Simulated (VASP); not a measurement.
Crystal: Ho3N.

```
Ho N
1.0
     2.20583   -3.26366    0.00000
     2.20583    3.26366    0.00000
    -1.86516    0.00000    5.82336
Ho N
3 1
Cartesian
  1.4955 0.0000 4.8345
  1.0510 0.0000 0.9888
  -0.9326 0.0000 2.9117
  1.2732 0.0000 2.9117
```

The cell was generated, and may not be a known phase.

| Item | Value |
| --- | --- |
| Program | VASP 6.6.1 |
| Task | relaxation of cell and atoms |
| Functional | PBE |
| Potentials or basis | VASP PAW PBE potentials, release 64 (Ho_3, N), 4f in core |
| Cutoff | 600 eV |
| k mesh | 6 × 6 × 4 |
| Occupations | gaussian, width 0.2 eV |
| Spin | no spin polarisation |

At the start: pressure 27.4 GPa; volume 20.96 Å³/atom.

Problem. Where does the relaxation end?

Solution. Over 15 steps the energy falls by 954.6 meV/atom and the volume is 22.29 Å³/atom (+6.3 %); space group C2/m (No. 12, to 0.1 Å) before, I4/mmm (No. 139, to 0.1 Å).

Step by step:
| step | energy change (eV) | largest force (eV/Å) | pressure (GPa) | volume (Å³) |
| --- | --- | --- | --- | --- |
| 1 | 0.0000 | 5.1402 | 27.41 | 83.85 |
| 2 | -0.3530 | 1.7300 | -13.65 | 131.22 |
| 3 | -2.4918 | 1.8483 | -4.63 | 102.81 |
| 4 | -2.5121 | 1.7616 | -3.70 | 101.59 |
| 5 | -2.5194 | 1.6581 | -2.65 | 100.33 |
| 6 | -3.1855 | 1.1121 | -3.11 | 97.22 |
| 7 | -3.5720 | 0.5232 | -2.34 | 93.46 |
| 8 | -3.2257 | 0.7332 | 7.79 | 84.03 |
| 9 | -3.6623 | 0.2698 | -1.34 | 91.47 |
| 10 | -3.6794 | 0.1813 | -0.63 | 90.47 |
| 11 | -3.7970 | 0.1180 | 0.89 | 88.28 |
| 12 | -3.7984 | 0.1161 | 1.19 | 87.94 |
| 13 | -3.8106 | 0.1656 | -1.12 | 90.31 |
| 14 | -3.8123 | 0.1394 | -0.55 | 89.67 |
| 15 | -3.8185 | 0.0636 | -0.06 | 89.16 |

Final structure:
```xyz
4
Lattice="2.5145 -2.5058 -0.0660 2.5145 2.5058 -0.0660 -2.2977 0.0000 7.1357" Properties=species:S:1:pos:R:3 pbc="T T T"
Ho    1.4285    0.0000    5.8303
Ho    1.3028    0.0000    1.1734
Ho   -1.1488    0.0000    3.5678
N     1.3657    0.0000    3.5018
```

Caveat: a cell axis changed by over 15 % at a fixed basis, so the end point is rough; the run has no spin polarisation; the relaxation stopped at a loose force limit of 0.08 eV/Å, so its end isn't a converged minimum.

Run time: the PBE cell relaxation behind this (4 atoms in its input) took 12 min on one MPI rank of Intel Xeon Platinum 8488C (Sapphire Rapids). Launch command: `mpirun -np 1 vasp_std > vasp.out`. The host was shared with other jobs, which can slow a run.
